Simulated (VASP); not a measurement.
# WC in VASP: single point with PBEsol

Aim: the single point of WC with PBEsol.

All numbers are computed with VASP 6.6.1; they aren't measurements. Logs are shortened: lines on timing, memory, paths and dates and some standing lists are left out, and cuts for length are marked.

### 1 The cell of the first run

The cell holds a slab with vacuum, 12 atoms: a = 2.898 Å, b = 4.049 Å, c = 24.699 Å, α = 90.00°, β = 90.00°, γ = 110.97°.

### 2 Single point, PBEsol

Input file INCAR:

```
PREC = Accurate
ENCUT = 520
EDIFF = 1E-7
ISMEAR = 0
SIGMA = 0.1
LREAL = False
LASPH = True
NELM = 100
ALGO = Fast
ISIF = 2
LWAVE = False
LCHARG = True
LDIPOL = True
IDIPOL = 3
DIPOL = 0.5 0.5 0.500
GGA = PS
LELF = True
LVHAR = True
LVACPOTAV = True
NBANDS = 66
ISYM = 0
```

Input file KPOINTS:

```
regular mesh
0
Gamma
  13 9 1
```

Input file POSCAR:

```
WC
1.0
    2.8984136678      0.0000000000      0.0000000000
   -1.4492068339      3.7810038897      0.0000000000
    0.0000000000      0.0000000000     24.6987132914
W C
6 6
Direct
    0.7182109071      0.4360899186      0.3073186496
    0.4412624253      0.8825638492      0.3797799740
    0.1606753875      0.3211624661      0.4557381857
    0.8799888143      0.7598903201      0.5315802044
    0.6013041277      0.2027136967      0.6082386352
    0.3171577434      0.6345634570      0.6828808907
    0.0078792854      0.0158410356      0.3161923653
    0.7270771435      0.4539358294      0.3915751028
    0.4476104768      0.8950833216      0.4682318647
    0.1683833167      0.3366470767      0.5444299727
    0.8851400153      0.7703140890      0.6200010082
    0.6208993113      0.2423728484      0.6940331466
```

Potentials or basis: VASP PAW PBE potentials, release 64 (W_sv, C).

The run is started by

```bash
$ cat potpaw_PBE.64/W_sv/POTCAR potpaw_PBE.64/C/POTCAR > POTCAR
$ mpirun -np 1 vasp_std > vasp.out
```

OUTCAR:

```text
PREC = Accurate
   ENCUT = 520
   EDIFF = 1E-7
   ISMEAR = 0
   LREAL = False
   LASPH = True
   NELM = 100
   ISIF = 2
   GGA = PS
   ISYM = 0

 ion  position               nearest neighbor table
   1  0.718  0.436  0.307-   8 2.08   7 2.16   7 2.16   7 2.20   2 2.75   2 2.86   2 2.86
   2  0.441  0.883  0.380-   8 2.18   9 2.19   8 2.19   8 2.19   7 2.20   7 2.20   1 2.75   3 2.83
                             1 2.86   1 2.86   3 2.89   3 2.89
   3  0.161  0.321  0.456-   9 2.19   9 2.19  10 2.19   9 2.19   8 2.21   8 2.21   4 2.83   2 2.83
                             4 2.89   4 2.89   2 2.89   2 2.89
   4  0.880  0.760  0.532-  10 2.18  10 2.18  11 2.18   9 2.19   9 2.19  10 2.20   3 2.83   5 2.83
                             3 2.89   3 2.89   5 2.91   5 2.91
   5  0.601  0.203  0.608-  12 2.12  11 2.17  10 2.20  10 2.20  11 2.20  11 2.20   6 2.83   4 2.83
                             6 2.86   6 2.86   4 2.91   4 2.91
   6  0.317  0.635  0.683-  12 2.09  12 2.09  11 2.19  11 2.19  12 2.31   5 2.83   5 2.86   5 2.86

   7  0.008  0.016  0.316-   1 2.16   1 2.16   2 2.20   2 2.20   1 2.20
   8  0.727  0.454  0.392-   1 2.08   2 2.18   2 2.19   2 2.19   3 2.21   3 2.21
   9  0.448  0.895  0.468-   2 2.19   3 2.19   3 2.19   3 2.19   4 2.19   4 2.19
  10  0.168  0.337  0.544-   4 2.18   4 2.18   3 2.19   5 2.20   5 2.20   4 2.20
  11  0.885  0.770  0.620-   5 2.17   4 2.18   6 2.19   6 2.19   5 2.20   5 2.20
  12  0.621  0.242  0.694-   6 2.09   6 2.09   5 2.12   6 2.31

IMPORTANT INFORMATION: All symmetrisations will be switched off!
NOSYMM: (Re-)initialisation of all symmetry stuff for point group C_1.

----------------------------------------------------------------------------------------

                                     Primitive cell

  volume of cell :     270.6711

  direct lattice vectors                    reciprocal lattice vectors
     2.898413668  0.000000000  0.000000000     0.345016314  0.132240012  0.000000000
    -1.449206834  3.781003890  0.000000000     0.000000000  0.264480024  0.000000000
     0.000000000  0.000000000 24.698713291     0.000000000  0.000000000  0.040487939

  length of vectors
     2.898413668  4.049221019 24.698713291     0.369491106  0.264480024  0.040487939

  position of ions in fractional coordinates (direct lattice)
     0.718210907  0.436089919  0.307318650
     0.441262425  0.882563849  0.379779974
     0.160675387  0.321162466  0.455738186
     0.879988814  0.759890320  0.531580204
     0.601304128  0.202713697  0.608238635
     0.317157743  0.634563457  0.682880891
     0.007879285  0.015841036  0.316192365
     0.727077143  0.453935829  0.391575103
     0.447610477  0.895083322  0.468231865
     0.168383317  0.336647077  0.544429973
     0.885140015  0.770314089  0.620001008
     0.620899311  0.242372848  0.694033147

  ion indices of the primitive-cell ions
   primitive index   ion index
                 1           1
                 2           2
                 3           3
                 4           4
                 5           5
                 6           6
                 7           7
                 8           8
                 9           9
                10          10
                11          11
                12          12

----------------------------------------------------------------------------------------

 KPOINTS: regular mesh

Automatic generation of k-mesh.
 Grid dimensions read from file:
 generate k-points for:   13    9    1

 Generating k-lattice:

  Cartesian coordinates                     Fractional coordinates (reciprocal lattice)
     0.026539716  0.010172309  0.000000000     0.076923077 -0.000000000  0.000000000
     0.000000000  0.029386669  0.000000000     0.000000000  0.111111111  0.000000000
     0.000000000  0.000000000  0.040487939     0.000000000  0.000000000  1.000000000

  Length of vectors
     0.028422393  0.029386669  0.040487939

  Shift w.r.t. Gamma in fractional coordinates (k-lattice)
     0.000000000  0.000000000  0.000000000

 -----------------------------------------------------------------------------
|                                                                             |
|           W    W    AA    RRRRR   N    N  II  N    N   GGGG   !!!           |
|           W    W   A  A   R    R  NN   N  II  NN   N  G    G  !!!           |
|           W    W  A    A  R    R  N N  N  II  N N  N  G       !!!           |
|           W WW W  AAAAAA  RRRRR   N  N N  II  N  N N  G  GGG   !            |
|           WW  WW  A    A  R   R   N   NN  II  N   NN  G    G                |
|           W    W  A    A  R    R  N    N  II  N    N   GGGG   !!!           |
|                                                                             |
|     Your reciprocal lattice and k-lattice belong to different lattice       |
[... 14 lines left out ...]

 Found     59 irreducible k-points:

 Following reciprocal coordinates:
            Coordinates               Weight
  0.000000  0.000000  0.000000      1.000000
  0.076923  0.000000  0.000000      2.000000
  0.153846  0.000000  0.000000      2.000000
  0.230769  0.000000  0.000000      2.000000
  0.307692  0.000000  0.000000      2.000000
  0.384615  0.000000  0.000000      2.000000
[... 16 lines left out ...]
  0.153846  0.222222  0.000000      2.000000
  0.230769  0.222222  0.000000      2.000000
 [... further k-points ...]
   k-points           NKPTS =     59   k-points in BZ     NKDIM =     59   number of bands    NBANDS=     66
   number of dos      NEDOS =    301   number of ions     NIONS =     12
   total plane-waves  NPLWV = 138240
   dimension x,y,z NGX =    24 NGY =   30 NGZ =  192
   dimension x,y,z NGXF=    48 NGYF=   60 NGZF=  384
   ions per type =               6   6
   NGX,Y,Z   is equivalent  to a cutoff of  13.77, 12.32, 12.92 a.u.
   NGXF,Y,Z  is equivalent  to a cutoff of  27.53, 24.63, 25.85 a.u.
 SYSTEM =  unknown system
   PREC   = accura    normal or accurate (medium, high low for compatibility)
   ISTART =      0    job   : 0-new  1-cont  2-samecut
   ICHARG =      2    charge: 1-file 2-atom 10-const
   ISPIN  =      1    spin polarized calculation?
   LNONCOLLINEAR =      F non collinear calculations
   LSORBIT =      F    spin-orbit coupling
   LASPH  =      T    aspherical Exc in radial PAW
   ENCUT  =  520.0 eV  38.22 Ry    6.18 a.u.   5.39  7.53 45.92*2*pi/ulx,y,z
   NELM   =    100;   NELMIN=  2; NELMDL= -5     # of ELM steps
   EDIFF  = 0.1E-06   stopping-criterion for ELM
   LREAL  =      F    real-space projection
   EDIFFG = 0.1E-05   stopping-criterion for IOM
   NSW    =      0    number of steps for IOM
   IBRION =     -1    ionic relax: 0-MD 1-quasi-New 2-CG
   NFREE  =      0    steps in history (QN), initial steepest desc. (CG)
   ISIF   =      2    stress and relaxation
   ISYM   =      0    0-nonsym 1-usesym 2-fastsym
   POTIM  = 0.5000    time-step for ionic-motion
   TEBEG  =    0.0;   TEEND  =   0.0 temperature during run
   PSTRESS=    0.0 pullay stress
   NELECT =     108.0000    total number of electrons
   NUPDOWN=      -1.0000    fix difference up-down
   EMIN   =  10.00;   EMAX   =-10.00  energy-range for DOS
   EFERMI =   0.00;   METHOD = LEGACY
   ISMEAR =     0;   SIGMA  =   0.10  broadening in eV -4-tet -1-fermi 0-gaus
   EFERMI_NEDOS =   21; number of points for ismear=-14 and -15
   IALGO  =     68    algorithm
   IMIX   =      4    mixing-type and parameters
     AMIX     =   0.40;   BMIX     =  1.00
     AMIX_MAG =   1.60;   BMIX_MAG =  1.00
  volume/ion in A,a.u.               =      22.56       152.21
  Fermi-wavevector in a.u.,A,eV,Ry     =   1.205227  2.277549 19.763440  1.452572
  Thomas-Fermi vector in A             =   2.340929
   LORBIT       =      0    0 simple, 1 ext, 2 COOP (PROOUT), +10 PAW based schemes
   GGA     = PS    functional components
   LHFCALC =     F    Hartree Fock is set to
   AEXX    =    0.0000 exact exchange contribution
   IVDW    =     0    specifies the selected vdW correction
   LEPSILON=     F    determine dielectric tensor
   LRPA    =     F    only Hartree local field effects (RPA)
 non-spin polarized calculation
 RMM-DIIS sequential band-by-band and
 Gauss-broadening in eV      SIGMA  =   0.10
  energy-cutoff  :      520.00
  volume of cell :      270.67
 maximum number of plane-waves:      7365
 NGX is ok and might be reduce to    24

 dipolmoment           0.000000      0.000000     -0.025509 electrons x Angstroem

 number of electron     108.0000001 magnetization

 dipolmoment           0.000000      0.000000      0.023167 electrons x Angstroem

 Free energy of the ion-electron system (eV)
  ---------------------------------------------------
  ext. energy  EPLUGINS =         0.00000000
  ---------------------------------------------------
  free energy    TOTEN  =      -137.64979835 eV

  energy without entropy =     -137.63444018  energy(sigma->0) =     -137.64211926

 E-fermi :   2.7960     XC(G=0):  -7.2034

 val. band max:        2.7929117363   @ k =   0.0769   0.2222   0.0000
 cond. band min:       2.8062944192   @ k =  -0.0769   0.2222   0.0000
 fundamental gap:      0.0133826829
 Fermi energy:         2.7959831334

 k-point     1 :       0.0000    0.0000    0.0000
  band No.  band energies     occupation
      1     -71.3634      2.00000
      2     -71.3170      2.00000
      3     -71.2706      2.00000
      4     -71.2509      2.00000
      5     -71.1727      2.00000
      6     -71.1594      2.00000
[... 1645 lines left out ...]
     65       6.5446      0.00000
     66       6.6551      0.00000

 [... further k-points ...]
[... 5 lines left out ...]
  --------------------------------------------------------------------------------------
  -------------------------------------------------------------------------------------
  Total       -1.8594036    -10.1759962      0.8574997     -0.0335371     -0.1107487      0.0001787
  in kB      -11.0063273    -60.2345536      5.0757793     -0.1985153     -0.6555525      0.0010575
  external PRESSURE =     -22.0550339 kB  Pullay stress =       0.0000000 kB

 VOLUME and BASIS-vectors are now :
 -----------------------------------------------------------------------------
  energy-cutoff  :      520.00
  volume of cell :      270.67
      direct lattice vectors                 reciprocal lattice vectors
     2.898413668  0.000000000  0.000000000     0.345016314  0.132240012  0.000000000
    -1.449206834  3.781003890  0.000000000     0.000000000  0.264480024  0.000000000
     0.000000000  0.000000000 24.698713291     0.000000000  0.000000000  0.040487939

 POSITION                                       TOTAL-FORCE (eV/Angst)
 -----------------------------------------------------------------------------------
      1.44969      1.64886      7.59038        -0.000357      0.010489     -0.070617
     -0.00006      3.33698      9.38008         0.000189     -0.003217      0.000540
      0.00027      1.21432     11.25615         0.000106      0.001081     -0.004165
      1.44933      2.87315     13.12935        -0.000149      0.002917      0.000971
      1.44905      0.76646     15.02271        -0.000212     -0.002926     -0.007803
     -0.00036      2.39929     16.86628         0.000478      0.024096      0.047898
     -0.00012      0.05990      7.80954         0.000376      0.001339     -0.033372
      1.44952      1.71633      9.67140         0.000014      0.001732      0.006273
      0.00020      3.38431     11.56472        -0.000205     -0.000634      0.000501
      0.00017      1.27286     13.44672        -0.000178     -0.002656      0.002103
      1.44916      2.91256     15.31323         0.000194      0.002534      0.004110
      1.44837      0.91641     17.14173        -0.000257     -0.034757      0.053561
 -----------------------------------------------------------------------------------
    total drift:                                0.000106      0.000266     -0.000066

  FREE ENERGIE OF THE ION-ELECTRON SYSTEM (eV)
  ---------------------------------------------------
  free  energy   TOTEN  =      -137.6497983477 eV

  energy  without entropy=     -137.6344401805  energy(sigma->0) =     -137.64211926

 vacuum level on the upper side and lower side of the slab         7.345         6.963
```

Run time: 48 min. Hardware: 1 thread of Oxide Virtual Turin-like, shared host; peak memory 0.84 GiB.

Results:

```yaml
Free_energy: -137.6498 eV
Largest_force: 0.071 eV/Å
Band_gap_on_the_k_mesh: zero (bands 54 and 55 overlap by 1.01 eV)
```

Forces in eV/Å, atoms in the order of the input:
```
W    0.000  0.010 -0.071
W    0.000 -0.003  0.001
W    0.000  0.001 -0.004
W    0.000  0.003  0.001
W    0.000 -0.003 -0.008
W    0.000  0.024  0.048
C    0.000  0.001 -0.033
C    0.000  0.002  0.006
C    0.000 -0.001  0.001
C    0.000 -0.003  0.002
C    0.000  0.003  0.004
C    0.000 -0.035  0.054
```

Caveat: the PAW data sets were made with another functional, which shifts forces and pressure a little; spin-orbit coupling is left out, which moves the levels of the heavy elements.
